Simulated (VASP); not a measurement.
# KLa (L11 type) (R-3m) in VASP: notebook

KLa (L11 type) is run at these levels: PBE; tasks: electric field gradients.

Program: VASP 6.6.1. These are calculated values, not measurements. Logs are shortened: lines on timing, memory, paths and dates and some standing lists are left out, and cuts for length are marked.

## 1. The cell of the first run

The structure is trigonal, space group R-3m (No. 166). The conventional cell has a = 3.710 Å, b = 3.710 Å, c = 21.836 Å, α = 90.00°, β = 90.00°, γ = 120.00°. Within 4.9 Å of K (site symmetry -3m) lie 6 K at 3.71 Å and 6 La at 4.22 Å. Within 4.9 Å of La (site symmetry -3m) lie 6 La at 3.71 Å and 6 K at 4.22 Å.

## 2. Electric field gradients, PBE (43.39 Å³/atom)

INCAR reads:

```
SYSTEM = KLa
PREC     = Accurate       ! precision mode
ENCUT    = 520            ! plane-wave cutoff, eV
EDIFF    = 1E-8           ! SCF threshold, eV
ISMEAR   = -1             ! smearing method
SIGMA    = 0.05           ! smearing width, eV
LREAL    = .False.        ! projectors in reciprocal space
LASPH    = .True.         ! aspherical terms in the spheres
NELM     = 60             ! most SCF steps
ALGO     = Normal         ! electronic algorithm
ISIF     = 2              ! what is computed and relaxed
LWAVE    = .False.        ! write WAVECAR
LCHARG   = .False.        ! write CHGCAR
GGA      = PE             ! functional
LEFG     = .True.       
NBANDS   = 17             ! bands
```

KPOINTS reads:

```
Automatic mesh
0
Gamma
  11 11 11
  0 0 0
```

POSCAR reads:

```
KLa
1.0
    1.8552411643     -1.0711239856      7.2787537683
    0.0000000000      2.1422479713      7.2787537683
   -1.8552411643     -1.0711239856      7.2787537683
K La
1 1
Direct
    0.0000000000      0.0000000000      0.0000000000
    0.5000000000      0.5000000000      0.5000000000
```

Potentials or basis: VASP PAW PBE potentials, release 64 (K_sv, La).

The run is started by

```sh
cat potpaw_PBE.64/K_sv/POTCAR potpaw_PBE.64/La/POTCAR > POTCAR
mpirun -np 1 vasp_std > vasp.out
```

OUTCAR:

```text
SYSTEM = KLa
   PREC = Accurate
   ENCUT = 520
   EDIFF = 1E-8
   ISMEAR = -1
   LREAL = .False.
   LASPH = .True.
   NELM = 60
   ISIF = 2
   GGA = PE

 ion  position               nearest neighbor table
   1  0.000  0.000  0.000-
   2  0.500  0.500  0.500-

  LATTYP: Found a trigonal (rhomboedric) cell.
 ALAT       =     7.5874556203
 COS(alpha) =     0.8804255445

  Lattice vectors:

 A1 = (   1.8552411643,  -1.0711239856,   7.2787537683)
 A2 = (   0.0000000000,   2.1422479713,   7.2787537683)
 A3 = (  -1.8552411643,  -1.0711239856,   7.2787537683)

Analysis of symmetry for initial positions (statically):
=====================================================================
 Subroutine PRICEL returns:
 Original cell was already a primitive cell.

 Routine SETGRP: Setting up the symmetry group for a
 trigonal (rhombohedral) supercell.

 Subroutine GETGRP returns: Found 12 space group operations
 (whereof 12 operations were pure point group operations)
 out of a pool of 12 trial point group operations.

The static configuration has the point symmetry D_3d.

Analysis of symmetry for dynamics (positions and initial velocities):
=====================================================================
 Subroutine PRICEL returns:
 Original cell was already a primitive cell.

 Routine SETGRP: Setting up the symmetry group for a
 trigonal (rhombohedral) supercell.

 Subroutine GETGRP returns: Found 12 space group operations
 (whereof 12 operations were pure point group operations)
 out of a pool of 12 trial point group operations.

The dynamic configuration has the point symmetry D_3d.

 Subroutine INISYM returns: Found 12 space group operations
 (whereof 12 operations are pure point group operations),
 and found     1 'primitive' translations

----------------------------------------------------------------------------------------

                                     Primitive cell

  volume of cell :      86.7857

  direct lattice vectors                    reciprocal lattice vectors
     1.855241164 -1.071123986  7.278753768     0.269506741 -0.155599789  0.045795385
     0.000000000  2.142247971  7.278753768     0.000000000  0.311199579  0.045795385
[... 115 lines left out ...]
   LRPA    =     F    only Hartree local field effects (RPA)
 non-spin polarized calculation
  energy-cutoff  :      520.00
  volume of cell :       86.79
 maximum number of plane-waves:      2358
   NGX = 29   NGY = 29   NGZ = 29

 number of electron      20.0000001 magnetization

 Free energy of the ion-electron system (eV)
  ---------------------------------------------------
  ext. energy  EPLUGINS =         0.00000000
  ---------------------------------------------------
  free energy    TOTEN  =        -5.18946741 eV

  energy without entropy =       -5.17240147  energy(sigma->0) =       -5.18093444

 E-fermi :   3.8090     XC(G=0):  -8.0121

 val. band max:        3.7994131935   @ k =   0.3636   0.2727  -0.0000
 cond. band min:       3.8224296249   @ k =   0.3636   0.3636   0.0909
 fundamental gap:      0.0230164314
 Fermi energy:         3.8090092387

 k-point     1 :       0.0000    0.0000    0.0000
  band No.  band energies     occupation
      1     -29.3960      2.00000
      2     -27.9505      2.00000
      3     -13.1750      2.00000
      4     -12.4657      2.00000
      5     -12.4657      2.00000
      6     -11.3675      2.00000
[... 457 lines left out ...]
      4     -13.0372      2.00000
      5     -12.7321      2.00000
      6     -11.5808      2.00000
[... 9 lines left out ...]
     16       5.4440      0.00000
     17       5.4866      0.00000

 [... further k-points ...]
[... 5 lines left out ...]
  --------------------------------------------------------------------------------------
  -------------------------------------------------------------------------------------
  Total        0.5266626      0.5266626      0.4441922     -0.0000000      0.0000000      0.0000000
  in kB        9.7228736      9.7228736      8.2003629     -0.0000000      0.0000000      0.0000000
  external PRESSURE =       9.2153700 kB  Pullay stress =       0.0000000 kB

 VOLUME and BASIS-vectors are now :
 -----------------------------------------------------------------------------
  energy-cutoff  :      520.00
  volume of cell :       86.79
      direct lattice vectors                 reciprocal lattice vectors
     1.855241164 -1.071123986  7.278753768     0.269506741 -0.155599789  0.045795385
     0.000000000  2.142247971  7.278753768     0.000000000  0.311199579  0.045795385
    -1.855241164 -1.071123986  7.278753768    -0.269506741 -0.155599789  0.045795385

 POSITION                                       TOTAL-FORCE (eV/Angst)
 -----------------------------------------------------------------------------------
      0.00000      0.00000      0.00000         0.000000      0.000000     -0.000000
      0.00000      0.00000     10.91813        -0.000000     -0.000000      0.000000
 -----------------------------------------------------------------------------------
    total drift:                               -0.000000      0.000000      0.000000

  FREE ENERGIE OF THE ION-ELECTRON SYSTEM (eV)
  ---------------------------------------------------
  free  energy   TOTEN  =        -5.1894674144 eV

  energy  without entropy=       -5.1724014672  energy(sigma->0) =       -5.18093444

 Electric field gradients (V/A^2)
---------------------------------------------------------------------
 ion       V_xx      V_yy      V_zz      V_xy      V_xz      V_yz
---------------------------------------------------------------------
   1      13.136    13.136   -26.272     0.000    -0.000    -0.000
   2      33.082    33.082   -66.163    -0.000    -0.000    -0.000
---------------------------------------------------------------------

 Electric field gradients after diagonalization (V/A^2)
 (convention: |V_zz| > |V_xx| > |V_yy|)
----------------------------------------------------------------------
 ion       V_xx      V_yy      V_zz     asymmetry (V_yy - V_xx)/ V_zz
----------------------------------------------------------------------
   1      13.136    13.136   -26.272       0.000
   2      33.082    33.082   -66.163       0.000
----------------------------------------------------------------------

           NMR quadrupolar parameters

 Cq : quadrupolar parameter    Cq=e*Q*V_zz/h
 eta: asymmetry parameters     (V_yy - V_xx)/ V_zz
 Q  : nuclear electric quadrupole moment in mb (millibarn)
----------------------------------------------------------------------
 ion       Cq(MHz)       eta       Q (mb)
----------------------------------------------------------------------
   1      -0.064       0.000       1.000
   2      -0.160       0.000       1.000
----------------------------------------------------------------------
```

OSZICAR:

```text
N       E                     dE             d eps       ncg     rms          rms(c)
DAV:   1     0.213094631779E+03    0.21309E+03   -0.78945E+03  4964   0.142E+03
DAV:   2     0.190541984363E+02   -0.19404E+03   -0.18451E+03  7015   0.239E+02
DAV:   3    -0.354183192482E+01   -0.22596E+02   -0.21922E+02  6614   0.119E+02
DAV:   4    -0.579059469116E+01   -0.22488E+01   -0.21084E+01  9260   0.270E+01
DAV:   5    -0.588605314405E+01   -0.95458E-01   -0.94912E-01  7072   0.511E+00    0.314E+00
DAV:   6    -0.522376043704E+01    0.66229E+00   -0.26944E+00  9142   0.559E+00    0.319E+00
DAV:   7    -0.518659653365E+01    0.37164E-01   -0.42479E-01  8740   0.263E+00    0.247E+00
DAV:   8    -0.518886963706E+01   -0.22731E-02   -0.85126E-02  8009   0.187E+00    0.378E-01
DAV:   9    -0.518901215619E+01   -0.14252E-03   -0.32381E-02  8485   0.736E-01    0.203E-01
DAV:  10    -0.518939853874E+01   -0.38638E-03   -0.48172E-03  9312   0.309E-01    0.102E-01
DAV:  11    -0.518950442871E+01   -0.10589E-03   -0.40070E-04  9286   0.919E-02    0.896E-02
DAV:  12    -0.518946658635E+01    0.37842E-04   -0.26395E-04  8904   0.624E-02    0.958E-03
DAV:  13    -0.518946762802E+01   -0.10417E-05   -0.11836E-05  8551   0.199E-02    0.372E-03
DAV:  14    -0.518946744791E+01    0.18010E-06   -0.13102E-06  8888   0.853E-03    0.187E-03
DAV:  15    -0.518946739786E+01    0.50051E-07   -0.16743E-07  8128   0.286E-03    0.688E-04
DAV:  16    -0.518946742363E+01   -0.25771E-07   -0.40863E-08  6392   0.144E-03    0.278E-04
DAV:  17    -0.518946741438E+01    0.92571E-08   -0.36201E-09  6344   0.805E-04
   1 F= -.51894674E+01 E0= -.51809344E+01  d E =-.170659E-01
```

It took 8.9 min on 1 thread of AMD EPYC 9R45 (Zen 5), shared host; peak memory 0.59 GiB.

What came out:

| Quantity | Value |
| --- | --- |
| Free energy | -5.1895 eV |
| Pressure | 0.9 GPa |
| Band gap on the k mesh | zero (bands 10 and 11 overlap by 0.55 eV) |
| Largest electric field gradient by atom | K -26.3; La -66.2 V/Å² |

Stress tensor (GPa, compression positive):
```
0.97 0.00 0.00
0.00 0.97 0.00
0.00 0.00 0.82
```

Electric field gradients, principal values (V/Å²):
| atom | least | middle | greatest (by size) |
| --- | --- | --- | --- |
| 1 K | 13.136 | 13.136 | -26.272 |
| 2 La | 33.082 | 33.082 | -66.163 |

Caveat: without QUAD_EFG the Cq values of the log hold for a quadrupole moment of 1 mb, not for the nuclei; spin-orbit coupling is left out, which moves the levels of the heavy elements.

(Part 1 of 2 ends here.)

The gap in the log of VASP goes by the Fermi energy; the results here count the filled bands.